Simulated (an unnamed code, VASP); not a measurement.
**Two plane-wave programs on SiO2**

The input INCAR:

```
ALGO = Normal
EDIFF = 1E-6
ENCUT = 520
GGA = CA
ISIF = 2
ISMEAR = 0
LASPH = True
LCHARG = False
LREAL = False
LWAVE = False
NBANDS = 44
NELM = 100
PREC = Accurate
SIGMA = 0.02
```

KPOINTS

```
k-points
0
Gamma
  6 6 4
```

POSCAR

```
SiO2
1.0
    5.0967960995      0.0000000000      0.0000000000
    0.0000000000      5.0967960995      0.0000000000
    0.0000000000      0.0000000000      7.0846498112
Si O
4 8
Direct
    0.2125907635      0.2125907635      0.0000000000
    0.2874092365      0.7125907635      0.7500000000
    0.7125907635      0.2874092365      0.2500000000
    0.7874092365      0.7874092365      0.5000000000
    0.5791229817      0.7434798572      0.6671580350
    0.4208770183      0.2565201428      0.1671580350
    0.7434798572      0.5791229817      0.3328419650
    0.2434798572      0.9208770183      0.9171580350
    0.2565201428      0.4208770183      0.8328419650
    0.0791229817      0.7565201428      0.5828419650
    0.9208770183      0.2434798572      0.0828419650
    0.7565201428      0.0791229817      0.4171580350
```

Input for the unnamed code:

```yaml
crystal:
  lattice:
    - [5.0967960995, 0.0, 0.0]
    - [0.0, 5.0967960995, 0.0]
    - [0.0, 0.0, 7.0846498112]
  atoms:
    - { symbol: Si, position: [0.2125907635, 0.2125907635, 0.0] }
    - { symbol: Si, position: [0.2874092365, 0.7125907635, 0.75] }
    - { symbol: Si, position: [0.7125907635, 0.2874092365, 0.25] }
    - { symbol: Si, position: [0.7874092365, 0.7874092365, 0.5] }
    - { symbol: O, position: [0.5791229817, 0.7434798572, 0.667158035] }
    - { symbol: O, position: [0.4208770183, 0.2565201428, 0.167158035] }
    - { symbol: O, position: [0.7434798572, 0.5791229817, 0.332841965] }
    - { symbol: O, position: [0.2434798572, 0.9208770183, 0.917158035] }
    - { symbol: O, position: [0.2565201428, 0.4208770183, 0.832841965] }
    - { symbol: O, position: [0.0791229817, 0.7565201428, 0.582841965] }
    - { symbol: O, position: [0.9208770183, 0.2434798572, 0.082841965] }
    - { symbol: O, position: [0.7565201428, 0.0791229817, 0.417158035] }
basis:
  ecutwfc: 420
kpoints:
  mp_grid: { grid: [6, 6, 4] }
  band_path: { path: [VBM, CBM], npoints: 2 }
hamiltonian:
  xc: lda
scf:
  occupations: { method: gaussian, width: 0.02 }
output:
  forces: true
  stress: true
  eigenvalues: true
checkpoint:
  read: start.run
  write: ck
  compress: false
  write_wavefunctions: false
  write_every: 100000
```

Alike in both runs: task single point; functional LDA; k mesh 6 × 6 × 4; occupations gaussian, width 0.02 eV; no spin polarisation.

|  | VASP | unnamed code |
| --- | --- | --- |
| version | VASP 6.6.1 | unnamed code |
| potentials or method | VASP PAW LDA potentials, release 64 (Si, O) | scalar-relativistic, plane waves, PAW |
| plane-wave cutoff (eV) | 520 | 420 |
| valence electrons in the cell | 64 | 64 |

|  | VASP | unnamed code | unnamed code less VASP |
| --- | --- | --- | --- |
| gap on the k mesh at the Fermi level (eV) | 5.40 | 5.40 | +0.001 |
| least direct gap on the mesh (eV) | 5.40 | 5.40 | +0.001 |
| pressure (GPa) | -0.4 | -0.9 | -0.51 |
| traceless stress, the component that is largest in VASP (GPa) | 0.32 | 0.35 | +0.027 |
| rms of the force components (eV/Å) | 0.012 | 0.004 | -0.0079 |

LDA's correlation is that of Perdew and Zunger in VASP and of Perdew and Wang (1992) in the unnamed code. Atom by atom the forces differ by 0.010 eV/Å (rms over components).

Run times:

|  | unnamed code | VASP |
| --- | --- | --- |
| wall time | 16 s | not given |
| run on | 2 threads | 1 core |
| processor | virtual AMD Turin (Zen 5) | Intel Xeon Platinum 8259CL (Skylake/Cascade Lake) |
| launch command | `dft run input.yaml --threads 2 --pin off --max-ram 5120MiB --backend cpu --events-out ev --progress --plain --runs-dir out` | `mpirun -np 1 vasp_std > vasp.out` |

Each run was timed once on a shared host, so it is rough. A run may also have computed things that aren't shown. The unnamed code was a development build. These times show the scale of the cost.
